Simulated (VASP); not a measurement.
Ba2C:

```xyz
3
Lattice="0.0000 3.3152 3.3152 3.3152 0.0000 3.3152 3.3152 3.3152 0.0000" Properties=species:S:1:pos:R:3 pbc="T T T"
C     0.0000    0.0000    0.0000
Ba    1.6576    1.6576    1.6576
Ba    4.9728    4.9728    4.9728
```

* Program: VASP 6.6.1
* Task: relaxation of cell and atoms
* Functional: PBE
* Potentials or basis: VASP PAW PBE potentials, release 64 (C, Ba_sv)
* Cutoff: 600 eV
* k mesh: 6 × 6 × 6
* Occupations: fermi-dirac, width 0.02 eV
* Spin: no spin polarisation

At the start: pressure 11.4 GPa; volume 24.29 Å³/atom.

Question: How do energy, volume and symmetry change on relaxing?

Answer: Over 5 steps the energy falls by 168.0 meV/atom and the volume is 30.03 Å³/atom (+23.6 %); space group Fm-3m (No. 225, to 0.1 Å) before and after.

Step by step:
```csv
step,energy change (eV),largest force (eV/Å),pressure (GPa),volume (Å³)
1,0.0000,0.0000,11.36,72.87
2,-0.4970,0.0000,-0.85,92.59
3,-0.5039,0.0000,0.06,89.90
4,-0.5039,0.0000,-0.07,90.27
5,-0.5039,0.0000,-0.01,90.09
```

Final structure:
```yaml
crystal:
  lattice:
    - [0.00000, 3.55807, 3.55807]
    - [3.55807, 0.00000, 3.55807]
    - [3.55807, 3.55807, 0.00000]
  atoms:
    - { symbol: C, position: [0.00000, 0.00000, 0.00000] }
    - { symbol: Ba, position: [0.25000, 0.25000, 0.25000] }
    - { symbol: Ba, position: [0.75000, 0.75000, 0.75000] }
```

Caveat: the volume moved by over 15 % at a fixed basis, so the end points are rough; the structure was generated, so it needn't be the stable form of Ba2C.

Run time: the PBE cell relaxation behind this (3 atoms in its input) took 5.8 min on one MPI rank of Intel Xeon 8481C. The command was `mpirun -np 1 vasp_std > vasp.out`. The host was shared with other jobs, which can slow a run.
